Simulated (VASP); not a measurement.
## TiSi: single point with PBEsol

The system is TiSi.

```
Ti Si
1.0
     6.45181    0.00000    0.00000
     0.00000    3.62244    0.00000
     0.00000    0.00000    4.96380
Ti Si
4 4
Cartesian
  4.3621 0.9056 1.8195
  2.0897 2.7168 3.1243
  5.3156 2.7168 4.3214
  1.1362 0.9056 0.6424
  3.5106 0.9056 4.2372
  2.9412 2.7168 0.7266
  6.1672 2.7168 1.7553
  0.2847 0.9056 3.2085
```

This cell differs from its parent crystal: atom 1 (Ti) moved -0.020 Å along Cartesian [0 0 1].

```json
{
  "Program": "VASP 6.6.1",
  "Task": "single point",
  "Functional": "PBEsol",
  "Potentials or basis": "VASP PAW PBE potentials, release 64 (Ti_sv, Si)",
  "Cutoff": "500 eV",
  "k mesh": "6 × 12 × 8",
  "Occupations": "gaussian, width 0.15 eV",
  "Spin": "no spin polarisation"
}
```

| Item | Value |
| --- | --- |
| Pressure | 0.1 GPa |
| Largest force | 0.249 eV/Å |
| Band gap on the k mesh | zero (bands 32 and 33 overlap by 0.36 eV) |

Forces in eV/Å, atoms in the order of the input:
```
Ti   0.036  0.000  0.247
Ti  -0.009  0.000 -0.028
Ti   0.001  0.000 -0.017
Ti   0.008  0.000 -0.024
Si   0.012  0.000 -0.123
Si  -0.043  0.000 -0.033
Si   0.008  0.000 -0.011
Si  -0.013  0.000 -0.010
```

Stress tensor (GPa, compression positive):
```
0.14 0.00 0.16
0.00 0.13 0.00
0.16 0.00 0.10
```

Levels at points of the mesh, in eV from the Fermi level:
| k point | band 29 | band 30 | band 31 | band 32 | band 33 | band 34 | band 35 | band 36 |
| --- | --- | --- | --- | --- | --- | --- | --- | --- |
| (0.00, 0.00, 0.00) | -0.71 | -0.51 | -0.35 | -0.22 | 0.32 | 0.59 | 0.65 | 0.70 |
| (0.50, 0.00, 0.00) | -0.77 | -0.74 | -0.48 | -0.46 | 0.40 | 0.41 | 0.62 | 0.64 |
| (0.00, 0.50, 0.00) | -1.65 | -1.64 | -1.63 | -1.62 | 1.48 | 1.48 | 1.80 | 1.81 |
| (0.50, 0.50, 0.00) | -1.71 | -1.71 | -1.71 | -1.70 | 1.72 | 1.72 | 1.72 | 1.72 |
| (0.00, 0.00, 0.50) | -0.90 | -0.86 | -0.27 | -0.26 | 0.43 | 0.45 | 0.74 | 0.76 |
| (0.50, 0.00, 0.50) | -0.96 | -0.93 | -0.68 | -0.67 | 0.40 | 0.43 | 0.72 | 0.75 |
| (0.00, 0.50, 0.50) | -0.52 | -0.50 | -0.46 | -0.44 | -0.03 | 0.00 | 0.74 | 0.77 |
| (0.50, 0.50, 0.50) | -1.36 | -1.36 | -1.36 | -1.35 | 1.29 | 1.31 | 1.31 | 1.33 |

Run time: 23 min on 1 thread of Intel Xeon 8259CL, on a shared host, peak memory 0.67 GiB.

Caveat: the cell differs from its parent crystal (atom 1 (Ti) moved -0.020 Å along Cartesian [0 0 1]); the PAW data sets were made with another functional, which shifts forces and pressure a little.
